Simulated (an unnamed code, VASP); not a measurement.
One calculation of Pt, two programs

```
Pt
1.0
     0.29202    2.15118    2.15118
     2.15118    0.29202    2.15118
     2.15118    2.15118    0.29202
Pt
1
Direct
  0.00000 0.00000 0.00000
```

Change from the starting cell: equal engineering shear yz, xz and xy +0.1500, equal normal strain along x, y and z +0.0300.

Alike in both runs: task single point; functional LDA; k mesh 20 × 20 × 20; occupations gaussian, width 0.15 eV; no spin polarisation.

```csv
,VASP,unnamed code
version,VASP 6.6.1,unnamed code
potentials or method,"VASP PAW LDA potentials, release 64 (Pt), cutoff 520 eV","scalar-relativistic, plane waves, PAW"
valence electrons in the cell,10,18
```

|  | VASP | unnamed code | unnamed code less VASP |
| --- | --- | --- | --- |
| gap on the k mesh at the Fermi level (eV) | none | none | - |
| pressure (GPa) | -4.5 | -5.1 | -0.57 |
| traceless stress, the component that is largest in VASP (GPa) | -10.76 | -10.43 | +0.332 |

LDA's correlation is that of Perdew and Zunger in VASP and of Perdew and Wang (1992) in the unnamed code. A gap of «none» marks a metal or a gap that the smearing closes. VASP's potentials hold 10 valence electrons a cell and the unnamed code's 18, so a difference there can come from the potentials and not from the codes.

Neither program's run includes spin-orbit coupling.

Time and hardware:

|  | VASP | unnamed code |
| --- | --- | --- |
| wall time | not given | 5.6 s |
| run on | 1 core | 1 thread |
| processor | Intel Xeon Platinum 8259CL (Skylake/Cascade Lake) | Intel Xeon 6975P-C (Granite Rapids) |
| launch command | `mpirun -np 1 vasp_std > vasp.out` | `dft run input.yaml --threads 1 --pin off --max-ram 2048MiB --backend cpu --events-out ev --progress --plain --runs-dir out` |

Each run was timed once on a host shared with other jobs, which can slow it. A run may also have computed things that aren't shown. The unnamed code was a development build. These times show the scale of the cost.
